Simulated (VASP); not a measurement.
# Ga16CuN16 (a cell with a defect) in VASP: notebook, part 2 of 2

VASP 6.6.1. The steps go on from the part before.

## Step 3: Single point, PBE

INCAR reads:

```
SYSTEM = Ga16CuN16
PREC     = Accurate       ! precision mode
ENCUT    = 520            ! plane-wave cutoff, eV
EDIFF    = 1E-6           ! SCF threshold, eV
ISMEAR   = 0              ! smearing method
SIGMA    = 0.01           ! smearing width, eV
LREAL    = Auto         
LASPH    = .True.         ! aspherical terms in the spheres
NELM     = 120            ! most SCF steps
ALGO     = Normal         ! electronic algorithm
ISIF     = 2              ! what is computed and relaxed
LWAVE    = .False.        ! write WAVECAR
LCHARG   = .False.        ! write CHGCAR
GGA      = PE             ! functional
NELECT   = 298.0        
NBANDS   = 172            ! bands
GGA_COMPAT= .False.
```

KPOINTS reads:

```
Automatic mesh
0
Gamma
  1 1 1
  0.25 0.25 0.25
```

POSCAR reads:

```
Ga16CuN16
1.0
    6.4372426901      0.0000000029      0.0000000000
   -3.2186213475      5.5748156985      0.0000000000
    0.0000000000      0.0000000000     10.4870679900
Ga N Cu
16 16 1
Direct
    0.3510384254      0.1737447469      0.2584207426
    0.1669456372      0.3354040476      0.5005551688
    0.3353696160      0.1661837510      0.7471136519
    0.1711410937      0.3440953386      0.9899189408
    0.3348695910      0.6663476702      0.2528450988
    0.1664826461      0.8346007935      0.5006446470
    0.3351698591      0.6660249898      0.7420100628
    0.1716694451      0.8297396443      0.9897427327
    0.8273827956      0.1735736966      0.2584353160
    0.6667361611      0.3349808980      0.5048303386
    0.8351522699      0.1663487953      0.7470082181
    0.6667843974      0.3346610757      0.9978615617
    0.8277014924      0.6506533987      0.2582365520
    0.6659687072      0.8345559121      0.5006270246
    0.8350101095      0.6660718136      0.7473144366
    0.6571916699      0.8306016219      0.9902167360
    0.3353612272      0.1688243764      0.4419386763
    0.1735053717      0.3409434469      0.1891803631
    0.3361824428      0.1693619679      0.9363891037
    0.1678440815      0.3319535916      0.6877905162
    0.3333677492      0.6681192082      0.4396652231
    0.1718996817      0.8295757413      0.1895992744
    0.3337411953      0.6677958318      0.9312324837
    0.1678001346      0.8334856870      0.6879790230
    0.8329118314      0.1687739929      0.4419137198
    0.6687240524      0.3327207806      0.1870141819
    0.8325625250      0.1691597552      0.9357687902
    0.6684532126      0.3332584228      0.6897716953
    0.8325412545      0.6663376172      0.4417781693
    0.6602403963      0.8278241215      0.1890114367
    0.8320994534      0.6655552711      0.9364522497
    0.6694443797      0.8336374668      0.6877564017
    0.0013493263      0.0011093808      0.1265695809
```

Potentials or basis: VASP PAW PBE potentials, release 64 (Ga_d, N, Cu).

Run with:

```sh
> cat potpaw_PBE.64/Ga_d/POTCAR potpaw_PBE.64/N/POTCAR potpaw_PBE.64/Cu/POTCAR > POTCAR
> mpirun -np 1 vasp_std > vasp.out
```

OUTCAR:

```text
SYSTEM = Ga16CuN16
   PREC = Accurate
   ENCUT = 520
   EDIFF = 1E-6
   ISMEAR = 0
   LREAL = Auto
   LASPH = .True.
   NELM = 120
   ISIF = 2
   GGA = PE
   NELECT = 298.0

 ion  position               nearest neighbor table
   1  0.351  0.174  0.258-  26 1.92  17 1.93  22 2.05  18 2.05  33 2.39
   2  0.167  0.335  0.501-  25 1.96  21 1.96  20 1.96  17 1.97
   3  0.335  0.166  0.747-  28 1.95  24 1.96  20 1.96  19 1.99
   4  0.171  0.344  0.990-  23 1.91  27 1.97  19 1.98  18 2.09  33 2.39
   5  0.335  0.666  0.253-  18 1.93  30 1.93  22 1.94  21 1.96
   6  0.166  0.835  0.501-  29 1.96  17 1.96  24 1.96  21 1.97
   7  0.335  0.666  0.742-  20 1.95  32 1.95  24 1.95  23 1.98
   8  0.172  0.830  0.990-  23 1.91  31 1.97  19 1.97  22 2.10  33 2.38
   9  0.827  0.174  0.258-  26 1.92  25 1.93  30 2.06  18 2.06  33 2.38
  10  0.667  0.335  0.505-  28 1.94  17 1.96  29 1.96  25 1.97
  11  0.835  0.166  0.747-  28 1.95  20 1.96  32 1.96  27 1.98
  12  0.667  0.335  0.998-  19 1.95  31 1.95  27 1.96  26 1.98
  13  0.828  0.651  0.258-  26 1.92  29 1.93  22 2.05  30 2.05  33 2.39
  14  0.666  0.835  0.501-  21 1.96  25 1.96  32 1.96  29 1.97
  15  0.835  0.666  0.747-  28 1.95  24 1.96  32 1.96  31 1.98
  16  0.657  0.831  0.990-  23 1.91  27 1.97  31 1.98  30 2.09  33 2.39
  17  0.335  0.169  0.442-   1 1.93  10 1.96   6 1.96   2 1.97
  18  0.174  0.341  0.189-   5 1.93  33 2.01   1 2.05   9 2.06   4 2.09
  19  0.336  0.169  0.936-  12 1.95   8 1.97   4 1.98   3 1.99
  20  0.168  0.332  0.688-   7 1.95  11 1.96   3 1.96   2 1.96
  21  0.333  0.668  0.440-   5 1.96  14 1.96   2 1.96   6 1.97
  22  0.172  0.830  0.190-   5 1.94  33 2.02  13 2.05   1 2.05   8 2.10
  23  0.334  0.668  0.931-  16 1.91   4 1.91   8 1.91   7 1.98
  24  0.168  0.833  0.688-   7 1.95   3 1.96  15 1.96   6 1.96
  25  0.833  0.169  0.442-   9 1.93   2 1.96  14 1.96  10 1.97
  26  0.669  0.333  0.187-   1 1.92  13 1.92   9 1.92  12 1.98
  27  0.833  0.169  0.936-  12 1.96   4 1.97  16 1.97  11 1.98
  28  0.668  0.333  0.690-  10 1.94  15 1.95   3 1.95  11 1.95
  29  0.833  0.666  0.442-  13 1.93   6 1.96  10 1.96  14 1.97
  30  0.660  0.828  0.189-   5 1.93  33 2.01  13 2.05   9 2.06  16 2.09
  31  0.832  0.666  0.936-  12 1.95   8 1.97  16 1.98  15 1.98
  32  0.669  0.834  0.688-   7 1.95  11 1.96  15 1.96  14 1.96
  33  0.001  0.001  0.127-  18 2.01  30 2.01  22 2.02   9 2.38   8 2.38   4 2.39   1 2.39  13 2.39
                            16 2.39
[... 210 lines left out ...]
   LRPA    =     F    only Hartree local field effects (RPA)
 non-spin polarized calculation
 Gauss-broadening in eV      SIGMA  =   0.01
  energy-cutoff  :      520.00
  volume of cell :      376.34
 maximum number of plane-waves:     10144
   NGX = 23   NGY = 23   NGZ = 39

 number of electron     298.0000014 magnetization

 Free energy of the ion-electron system (eV)
  ---------------------------------------------------
  ext. energy  EPLUGINS =         0.00000000
  ---------------------------------------------------
  free energy    TOTEN  =      -204.78935195 eV

  energy without entropy =     -204.78935195  energy(sigma->0) =     -204.78935195

 E-fermi :   5.4172     XC(G=0): -11.6974

 val. band max:        5.3165755330   @ k =   0.2500   0.2500   0.2500
 cond. band min:       8.9673192866   @ k =   0.2500   0.5000   0.2500
 fundamental gap:      3.6507437536
 Fermi energy:         5.4172046383

 k-point     1 :       0.2500    0.2500    0.2500
  band No.  band energies     occupation
      1     -10.2547      2.00000
      2     -10.1160      2.00000
      3      -9.9340      2.00000
      4      -9.8500      2.00000
      5      -9.7626      2.00000
      6      -9.7190      2.00000
[... 973 lines left out ...]
    160      11.1506      0.00000
    161      11.2749      0.00000
 [bands above 161 left out]

------------------------ aborting loop because EDIFF is reached ----------------------------------------

  FORCE on cell =-STRESS in cart. coord.  units (eV):
  Direction    XX          YY          ZZ          XY          YZ          ZX
  --------------------------------------------------------------------------------------
  -------------------------------------------------------------------------------------
  Total       -1.3440388     -1.3276731      4.5154980      0.0245889      0.0056585      0.0427330
  in kB       -5.7218690     -5.6521966     19.2234689      0.1046802      0.0240897      0.1819240
  external PRESSURE =       2.6164678 kB  Pullay stress =       0.0000000 kB

 VOLUME and BASIS-vectors are now :
 -----------------------------------------------------------------------------
  energy-cutoff  :      520.00
  volume of cell :      376.34
      direct lattice vectors                 reciprocal lattice vectors
     6.437242690  0.000000003  0.000000000     0.155346015  0.089689064  0.000000000
    -3.218621348  5.574815699  0.000000000    -0.000000000  0.179378127  0.000000000
     0.000000000  0.000000000 10.487067990     0.000000000  0.000000000  0.095355537

 POSITION                                       TOTAL-FORCE (eV/Angst)
 -----------------------------------------------------------------------------------
      1.70050      0.96859      2.71008        -0.029776      0.028214      0.019613
     -0.00487      1.86982      5.24936         0.062471     -0.025245     -0.008813
      1.62397      0.92644      7.83503        -0.042411      0.036409      0.021010
     -0.00584      1.91827     10.38135         0.069781      0.014175      0.009237
      0.01092      3.71477      2.65160        -0.018715      0.007364      0.025590
     -1.61457      4.65275      5.25029         0.060163     -0.020299     -0.001352
[... 25 lines left out ...]
      1.62621      4.64738      7.21255        -0.010701     -0.001996      0.013202
      0.00512      0.00618      1.32734         0.020754     -0.038274     -0.005550
 -----------------------------------------------------------------------------------
    total drift:                               -0.003153      0.000563     -0.013388

  FREE ENERGIE OF THE ION-ELECTRON SYSTEM (eV)
  ---------------------------------------------------
  free  energy   TOTEN  =      -204.7893519514 eV

  energy  without entropy=     -204.7893519514  energy(sigma->0) =     -204.78935195
```

OSZICAR:

```text
N       E                     dE             d eps       ncg     rms          rms(c)
DAV:   1     0.527715242352E+04    0.52772E+04   -0.11170E+05  2128   0.325E+03
DAV:   2     0.121339306141E+04   -0.40638E+04   -0.38751E+04  2064   0.952E+02
DAV:   3    -0.108085116295E+02   -0.12242E+04   -0.11587E+04  2424   0.329E+02
[... 13 lines left out ...]
DAV:  17    -0.204789348299E+03    0.10632E-05   -0.23026E-04  3392   0.108E-01    0.299E-02
DAV:  18    -0.204789353968E+03   -0.56685E-05   -0.30955E-05  2488   0.406E-02    0.223E-02
DAV:  19    -0.204789351661E+03    0.23067E-05   -0.19938E-05  2928   0.842E-02    0.739E-03
DAV:  20    -0.204789351677E+03   -0.15578E-07   -0.13547E-05  2792   0.419E-02    0.548E-03
DAV:  21    -0.204789351951E+03   -0.27488E-06   -0.36878E-06  1768   0.161E-02
   1 F= -.20478935E+03 E0= -.20478935E+03  d E =-.263957E-46
```

Wall time 18 min (1 thread of Intel Xeon Platinum 8488C (Sapphire Rapids), shared host); peak memory 0.58 GiB.

Results:

| Property | Result |
| --- | --- |
| Free energy | -204.7894 eV |
| Largest force | 0.086 eV/Å |

Forces on the atoms (eV/Å):
```
Ga  -0.030  0.028  0.020
Ga   0.062 -0.025 -0.009
Ga  -0.042  0.036  0.021
Ga   0.070  0.014  0.009
Ga  -0.019  0.007  0.026
Ga   0.060 -0.020 -0.001
Ga  -0.036  0.037  0.003
Ga   0.041 -0.028  0.004
Ga  -0.039  0.036  0.012
Ga   0.047 -0.025 -0.003
Ga  -0.046  0.020 -0.018
Ga   0.042 -0.010 -0.010
Ga  -0.034  0.004  0.019
Ga   0.053 -0.030 -0.016
Ga  -0.045  0.029  0.009
Ga   0.051 -0.069 -0.010
N   -0.013 -0.005 -0.015
N   -0.074  0.028  0.008
N   -0.003 -0.037 -0.029
N   -0.002  0.002  0.000
N    0.006 -0.007 -0.009
N    0.019 -0.016 -0.056
N   -0.013  0.002  0.000
N   -0.012  0.002 -0.011
N   -0.012 -0.008 -0.011
N   -0.002  0.004  0.004
N   -0.020  0.002  0.057
N   -0.005 -0.007  0.004
N    0.001  0.002 -0.010
N   -0.038  0.062  0.017
N    0.024  0.011 -0.012
N   -0.011 -0.002  0.013
Cu   0.021 -0.038 -0.006
```

Caveat: the k points lie up to 0.56 Å⁻¹ apart; the cell carries a net charge on a neutralising background, which shifts energy and pressure; the cell is charged against a uniform background, so pressure and absolute levels hang on convention.
